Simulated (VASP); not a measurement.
# AcO (Fm-3m) in VASP: notebook

The runs below take AcO through single point, with PBEsol.

All numbers are computed with VASP 6.6.1; they aren't measurements. Logs are shortened: lines on timing, memory, paths and dates and some standing lists are left out, and cuts for length are marked.

**1. The cell of the first run**

Symmetry: Fm-3m, No. 225, cubic system. Conventional cell: a = 5.472 Å, b = 5.472 Å, c = 5.472 Å, α = 90.00°, β = 90.00°, γ = 90.00°. Within 3.6 Å of Ac (site symmetry m-3m) lie 6 O at 2.74 Å. Within 3.6 Å of O (site symmetry m-3m) lie 6 Ac at 2.74 Å.

**2. Single point, PBEsol**

INCAR reads:

```
  PREC = Accurate
  ENCUT = 520
  EDIFF = 1E-6
  ISMEAR = 0
  SIGMA = 0.05
  LREAL = False
  LASPH = True
  NELM = 80
  ALGO = Fast
  ISIF = 2
  LWAVE = False
  LCHARG = False
  GGA = PS
  NBANDS = 16
```

KPOINTS reads:

```
Automatic mesh
0
Gamma
  6 6 6
```

POSCAR reads:

```
AcO
1.0
    0.0000000000      2.7361325015      2.7361325015
    2.7361325015      0.0000000000      2.7361325015
    2.7361325015      2.7361325015      0.0000000000
Ac O
1 1
Direct
    0.5000000000      0.5000000000      0.5000000000
    0.0000000000      0.0000000000      0.0000000000
```

Potentials or basis: VASP PAW PBE potentials, release 64 (Ac, O).

The run is started by

```
> cat potpaw_PBE.64/Ac/POTCAR potpaw_PBE.64/O/POTCAR > POTCAR
> mpirun -np 1 vasp_std > vasp.out
```

OUTCAR:

```text
PREC = Accurate
   ENCUT = 520
   EDIFF = 1E-6
   ISMEAR = 0
   LREAL = False
   LASPH = True
   NELM = 80
   ISIF = 2
   GGA = PS

 ion  position               nearest neighbor table
   1  0.500  0.500  0.500-   2 2.74   2 2.74   2 2.74   2 2.74   2 2.74   2 2.74
   2  0.000  0.000  0.000-   1 2.74   1 2.74   1 2.74   1 2.74   1 2.74   1 2.74

  LATTYP: Found a face centered cubic cell.
 ALAT       =     5.4722650030

  Lattice vectors:

 A1 = (   0.0000000000,   2.7361325015,   2.7361325015)
 A2 = (   2.7361325015,   0.0000000000,   2.7361325015)
 A3 = (   2.7361325015,   2.7361325015,   0.0000000000)

Analysis of symmetry for initial positions (statically):
=====================================================================
 Subroutine PRICEL returns:
 Original cell was already a primitive cell.

 Routine SETGRP: Setting up the symmetry group for a
 face centered cubic supercell.

 Subroutine GETGRP returns: Found 48 space group operations
 (whereof 48 operations were pure point group operations)
 out of a pool of 48 trial point group operations.

The static configuration has the point symmetry O_h .

Analysis of symmetry for dynamics (positions and initial velocities):
=====================================================================
 Subroutine PRICEL returns:
 Original cell was already a primitive cell.

 Routine SETGRP: Setting up the symmetry group for a
 face centered cubic supercell.

 Subroutine GETGRP returns: Found 48 space group operations
 (whereof 48 operations were pure point group operations)
 out of a pool of 48 trial point group operations.

The dynamic configuration has the point symmetry O_h .

 Subroutine INISYM returns: Found 48 space group operations
 (whereof 48 operations are pure point group operations),
 and found     1 'primitive' translations

----------------------------------------------------------------------------------------

                                     Primitive cell

  volume of cell :      40.9677

  direct lattice vectors                    reciprocal lattice vectors
     0.000000000  2.736132502  2.736132502    -0.182739688  0.182739688  0.182739688
     2.736132502  0.000000000  2.736132502     0.182739688 -0.182739688  0.182739688
     2.736132502  2.736132502  0.000000000     0.182739688  0.182739688 -0.182739688

  length of vectors
     3.869475692  3.869475692  3.869475692     0.316514424  0.316514424  0.316514424

  position of ions in fractional coordinates (direct lattice)
[... 70 lines left out ...]
   EDIFF  = 0.1E-05   stopping-criterion for ELM
   LREAL  =      F    real-space projection
   EDIFFG = 0.1E-04   stopping-criterion for IOM
   NSW    =      0    number of steps for IOM
   IBRION =     -1    ionic relax: 0-MD 1-quasi-New 2-CG
   NFREE  =      0    steps in history (QN), initial steepest desc. (CG)
   ISIF   =      2    stress and relaxation
   ISYM   =      2    0-nonsym 1-usesym 2-fastsym
   POTIM  = 0.5000    time-step for ionic-motion
   TEBEG  =    0.0;   TEEND  =   0.0 temperature during run
   PSTRESS=    0.0 pullay stress
   NELECT =      17.0000    total number of electrons
   NUPDOWN=      -1.0000    fix difference up-down
   EMIN   =  10.00;   EMAX   =-10.00  energy-range for DOS
   EFERMI =   0.00;   METHOD = LEGACY
   ISMEAR =     0;   SIGMA  =   0.05  broadening in eV -4-tet -1-fermi 0-gaus
   EFERMI_NEDOS =   21; number of points for ismear=-14 and -15
   IALGO  =     68    algorithm
   IMIX   =      4    mixing-type and parameters
     AMIX     =   0.40;   BMIX     =  1.00
     AMIX_MAG =   1.60;   BMIX_MAG =  1.00
  volume/ion in A,a.u.               =      20.48       138.23
  Fermi-wavevector in a.u.,A,eV,Ry     =   1.221080  2.307506 20.286772  1.491036
  Thomas-Fermi vector in A             =   2.356275
   LORBIT       =      0    0 simple, 1 ext, 2 COOP (PROOUT), +10 PAW based schemes
   GGA     = PS    functional components
   LHFCALC =     F    Hartree Fock is set to
   AEXX    =    0.0000 exact exchange contribution
   IVDW    =     0    specifies the selected vdW correction
   LEPSILON=     F    determine dielectric tensor
   LRPA    =     F    only Hartree local field effects (RPA)
 non-spin polarized calculation
 RMM-DIIS sequential band-by-band and
 Gauss-broadening in eV      SIGMA  =   0.05
  energy-cutoff  :      520.00
  volume of cell :       40.97
 maximum number of plane-waves:      1113
 NGX is ok and might be reduce to    30
   NGX = 15   NGY = 15   NGZ = 15

 number of electron      16.9999996 magnetization

 Free energy of the ion-electron system (eV)
  ---------------------------------------------------
  ext. energy  EPLUGINS =         0.00000000
  ---------------------------------------------------
  free energy    TOTEN  =       -15.02589314 eV

  energy without entropy =      -15.02380226  energy(sigma->0) =      -15.02484770

 E-fermi :   8.4945     XC(G=0): -10.9478

 val. band max:        8.4788837414   @ k =   0.1667   0.1667   0.0000
 cond. band min:       8.5002712538   @ k =   0.1667   0.0000   0.0000
 fundamental gap:      0.0213875123
 Fermi energy:         8.4944757091

 k-point     1 :       0.0000    0.0000    0.0000
  band No.  band energies     occupation
      1     -27.2111      2.00000
      2     -10.4480      2.00000
      3      -6.2802      2.00000
      4      -6.2802      2.00000
      5      -6.2802      2.00000
      6       4.0688      2.00000
[... 281 lines left out ...]
      3      -7.8100      2.00000
      4      -7.2837      2.00000
      5      -6.4743      2.00000
      6       3.3897      2.00000
[... 8 lines left out ...]
     15      14.1184      0.00000
     16      14.2663      0.00000

------------------------ aborting loop because EDIFF is reached ----------------------------------------

  FORCE on cell =-STRESS in cart. coord.  units (eV):
  Direction    XX          YY          ZZ          XY          YZ          ZX
  --------------------------------------------------------------------------------------
  -------------------------------------------------------------------------------------
  Total       -2.1391068     -2.1391068     -2.1391068      0.0000000      0.0000000      0.0000000
  in kB      -83.6568848    -83.6568848    -83.6568848      0.0000000      0.0000000      0.0000000
  external PRESSURE =     -83.6568848 kB  Pullay stress =       0.0000000 kB

 VOLUME and BASIS-vectors are now :
 -----------------------------------------------------------------------------
  energy-cutoff  :      520.00
  volume of cell :       40.97
      direct lattice vectors                 reciprocal lattice vectors
     0.000000000  2.736132502  2.736132502    -0.182739688  0.182739688  0.182739688
     2.736132502  0.000000000  2.736132502     0.182739688 -0.182739688  0.182739688
     2.736132502  2.736132502  0.000000000     0.182739688  0.182739688 -0.182739688

 POSITION                                       TOTAL-FORCE (eV/Angst)
 -----------------------------------------------------------------------------------
      2.73613      2.73613      2.73613        -0.000000     -0.000000      0.000000
      0.00000      0.00000      0.00000         0.000000      0.000000      0.000000
 -----------------------------------------------------------------------------------
    total drift:                               -0.000000      0.000000      0.000000

  FREE ENERGIE OF THE ION-ELECTRON SYSTEM (eV)
  ---------------------------------------------------
  free  energy   TOTEN  =       -15.0258931378 eV

  energy  without entropy=      -15.0238022551  energy(sigma->0) =      -15.02484770
```

OSZICAR:

```text
N       E                     dE             d eps       ncg     rms          rms(c)
DAV:   1     0.127317046751E+03    0.12732E+03   -0.65662E+03   512   0.975E+02
DAV:   2    -0.731541513773E+00   -0.12805E+03   -0.11762E+03   568   0.237E+02
DAV:   3    -0.157045430473E+02   -0.14973E+02   -0.13794E+02   840   0.803E+01
[... 21 lines left out ...]
RMM:  25    -0.150258883251E+02   -0.20350E-05   -0.21137E-05   464   0.122E-02    0.621E-03
RMM:  26    -0.150258902572E+02   -0.19321E-05   -0.16262E-05   481   0.118E-02    0.839E-03
RMM:  27    -0.150258912176E+02   -0.96040E-06   -0.11567E-05   444   0.101E-02    0.839E-03
RMM:  28    -0.150258926152E+02   -0.13976E-05   -0.93497E-06   465   0.914E-03    0.107E-02
RMM:  29    -0.150258931378E+02   -0.52263E-06   -0.62728E-06   419   0.810E-03
   1 F= -.15025893E+02 E0= -.15024848E+02  d E =-.209088E-02
```

stdout:

```text
POSCAR found type information on POSCAR AcO
 POSCAR found :  2 types and       2 ions
 scaLAPACK will be used
 -----------------------------------------------------------------------------
|                                                                             |
|                                                                             |
|     You enforced a specific xc type in the INCAR file but a different       |
|     I HOPE YOU KNOW WHAT YOU ARE DOING!                                     |
|                                                                             |
 -----------------------------------------------------------------------------

 LDA part: xc-table for (Slater+PW92), standard interpolation
 POSCAR, INCAR and KPOINTS ok, starting setup
 FFT: planning ... GRIDC
 FFT: planning ... GRID_SOFT
 FFT: planning ... GRID
 WAVECAR not read
 entering main loop
WARNING in EDDRMM: call to ZHEGV failed, returncode =   6  3     14
```

Wall time 21 s (1 thread of Intel Xeon 6975P-C (Granite Rapids), shared host); peak memory 0.17 GiB.

Results:

* Free energy: -15.0259 eV
* Pressure: -8.4 GPa
* Band gap on the k mesh: zero (an odd number of electrons rules out a gap without spin polarisation)

Caveat: the cell stands under tension; the PAW data sets were made with another functional, which shifts forces and pressure a little; spin-orbit coupling is left out, which moves the levels of the heavy elements; an odd number of electrons without spin polarisation forces a metal; a magnetic or distorted state may lie lower.

**3. Single point, PBEsol**

This run uses another cell than the first one, of 18.71 Å³/atom.

INCAR reads:

```
SYSTEM = AcO
PREC = Accurate
ENCUT = 520
EDIFF = 1E-6
ISMEAR = 0
SIGMA = 0.05
LREAL = .False.
LASPH = .True.
NELM = 80
ALGO = Normal
ISIF = 2
LWAVE = .False.
LCHARG = .True.
GGA = PS
LELF = .True.
LVHAR = .True.
NBANDS = 16
```

KPOINTS reads:

```
Automatic mesh
0
Gamma
  10 10 10
  0 0 0
```

POSCAR reads:

```
AcO
1.0
    0.0000000000      2.6545524121      2.6545524121
    2.6545524121      0.0000000000      2.6545524121
    2.6545524121      2.6545524121      0.0000000000
Ac O
1 1
Direct
    0.5000000000      0.5000000000      0.5000000000
    0.0000000000      0.0000000000      0.0000000000
```

Potentials or basis: VASP PAW PBE potentials, release 64 (Ac, O).

The run is started by

```
> cat potpaw_PBE.64/Ac/POTCAR potpaw_PBE.64/O/POTCAR > POTCAR
> mpirun -np 1 vasp_std > vasp.out
```

It took 16 s on 1 thread of Intel Xeon 6975P-C (Granite Rapids), shared host; peak memory 0.18 GiB.

It converged, with:

```yaml
Free_energy: -15.0976 eV
Pressure: 0.0 GPa
Band_gap_on_the_k_mesh: zero (an odd number of electrons rules out a gap without spin polarisation)
```

Levels at points of the mesh, in eV from the Fermi level:
```tsv
k point	band 5	band 6	band 7	band 8	band 9	band 10	band 11	band 12	band 13	band 14
(0.00, 0.00, 0.00)	-14.33	-4.55	-4.55	-4.55	-0.77	1.15	1.15	1.15	2.20	4.09
(0.50, 0.00, 0.00)	-14.47	-6.52	-5.73	-5.73	1.39	2.94	4.18	4.18	4.40	4.40
(0.50, 0.50, 0.00)	-15.26	-4.01	-4.01	-3.41	-2.25	2.96	4.21	4.70	5.26	5.26
```

Caveat: the PAW data sets were made with another functional, which shifts forces and pressure a little; spin-orbit coupling is left out, which moves the levels of the heavy elements; an odd number of electrons without spin polarisation forces a metal; a magnetic or distorted state may lie lower.

**4. Single point, PBEsol**

This run uses another cell than the first one, of 18.49 Å³/atom.

INCAR reads:

```
SYSTEM = AcO
PREC = Accurate ; ENCUT = 520
EDIFF = 1E-6 ; ISMEAR = 0
SIGMA = 0.05 ; LREAL = .FALSE.
LASPH = .TRUE. ; NELM = 80
ALGO = Fast ; ISIF = 2
LWAVE = .FALSE. ; LCHARG = .TRUE.
GGA = PS ; LELF = .TRUE.
LVHAR = .TRUE. ; NBANDS = 16
```

KPOINTS reads:

```
regular mesh
0
G
  10 10 10
  0 0 0
```

POSCAR reads:

```
AcO
1.0
    0.0000000000      2.6441506486      2.6441506486
    2.6441506486      0.0000000000      2.6441506486
    2.6441506486      2.6441506486      0.0000000000
Ac O
1 1
Direct
    0.5000000000      0.5000000000      0.5000000000
    0.0000000000      0.0000000000      0.0000000000
```

The run is started by

```
> cat potpaw_PBE.64/Ac/POTCAR potpaw_PBE.64/O/POTCAR > POTCAR
> mpirun -np 1 vasp_std > vasp.out
```

It took 39 s on 1 thread of Intel Xeon 6975P-C (Granite Rapids), shared host; peak memory 0.18 GiB.

The run converged. Its results:

```
Free energy            : -15.0955 eV
Pressure               : 1.4 GPa
Band gap on the k mesh : zero (an odd number of electrons rules out a gap without spin polarisation)
```

Levels at points of the mesh, in eV from the Fermi level:
| k point | band 7 | band 8 | band 9 | band 10 | band 11 | band 12 |
| --- | --- | --- | --- | --- | --- | --- |
| (0.00, 0.00, 0.00) | -4.58 | -4.58 | -0.70 | 1.16 | 1.16 | 1.16 |
| (0.50, 0.00, 0.00) | -5.78 | -5.78 | 1.41 | 2.96 | 4.19 | 4.19 |
| (0.50, 0.50, 0.00) | -4.02 | -3.39 | -2.29 | 3.04 | 4.25 | 4.72 |

Caveat: the PAW data sets were made with another functional, which shifts forces and pressure a little; spin-orbit coupling is left out, which moves the levels of the heavy elements; an odd number of electrons without spin polarisation forces a metal; a magnetic or distorted state may lie lower.

**5. Single point, PBEsol (19.45 Å³/atom)**

This run uses another cell than the first one, of 19.45 Å³/atom.

INCAR reads:

```
SYSTEM = AcO
ALGO = Fast
EDIFF = 1E-6
ENCUT = 520
GGA = PS
ISIF = 2
ISMEAR = 0
LASPH = .TRUE.
LCHARG = .TRUE.
LELF = .TRUE.
LREAL = .FALSE.
LVHAR = .TRUE.
LWAVE = .FALSE.
NBANDS = 16
NELM = 80
PREC = Accurate
SIGMA = 0.05
```

KPOINTS reads:

```
k-points
0
G
  10 10 10
  0 0 0
```

POSCAR reads:

```
AcO
1.0
    0.0000000000      2.6894847393      2.6894847393
    2.6894847393      0.0000000000      2.6894847393
    2.6894847393      2.6894847393      0.0000000000
Ac O
1 1
Direct
    0.5000000000      0.5000000000      0.5000000000
    0.0000000000      0.0000000000      0.0000000000
```

The run is started by

```
> cat potpaw_PBE.64/Ac/POTCAR potpaw_PBE.64/O/POTCAR > POTCAR
> mpirun -np 1 vasp_std > vasp.out
```

Wall time 40 s (1 thread of Intel Xeon 6975P-C (Granite Rapids), shared host); peak memory 0.18 GiB.

Results (log left out):

```
Free energy            : -15.0769 eV
Pressure               : -4.4 GPa
Band gap on the k mesh : zero (an odd number of electrons rules out a gap without spin polarisation)
```

Levels at points of the mesh, in eV from the Fermi level:
```
           k point  band 5  band 6  band 7  band 8  band 9  band 10  band 11  band 12  band 13  band 14
(0.00, 0.00, 0.00)  -14.50   -4.48   -4.48   -4.48   -0.99     1.11     1.11     1.11     2.22     3.92
(0.50, 0.00, 0.00)  -14.62   -6.40   -5.59   -5.59    1.28     2.84     4.10     4.10     4.18     4.18
(0.50, 0.50, 0.00)  -15.33   -4.02   -4.02   -3.51   -2.17     2.69     4.04     4.61     5.12     5.12
```

Caveat: the cell stands under tension; the PAW data sets were made with another functional, which shifts forces and pressure a little; spin-orbit coupling is left out, which moves the levels of the heavy elements; an odd number of electrons without spin polarisation forces a metal; a magnetic or distorted state may lie lower.

**6. The runs side by side**

```tsv
cell	k mesh	gap on the mesh (eV)	pressure (GPa)
a = 3.869 Å, angles 60.0°, 2 atoms	6 × 6 × 6	none	-8.4
a = 3.754 Å, angles 60.0°, 2 atoms	10 × 10 × 10	none	0.0
a = 3.739 Å, angles 60.0°, 2 atoms	10 × 10 × 10	none	1.4
a = 3.804 Å, angles 60.0°, 2 atoms	10 × 10 × 10	none	-4.4
```

Alike in all rows: task single point; level PBEsol; potentials or basis VASP PAW PBE potentials, release 64 (Ac, O); no spin polarisation; cutoff (eV) 520; smearing gaussian 0.05 eV.

Caveats: the PAW data sets were made with another functional, which shifts forces and pressure a little; spin-orbit coupling is left out, which moves the levels of the heavy elements; an odd number of electrons without spin polarisation forces a metal; a magnetic or distorted state may lie lower; the cell stands under tension (at least some runs).

Total energies depend on the potentials used, so only differences within one code and one set of settings carry meaning.

The gap in the log of VASP goes by the Fermi energy; the results here count the filled bands.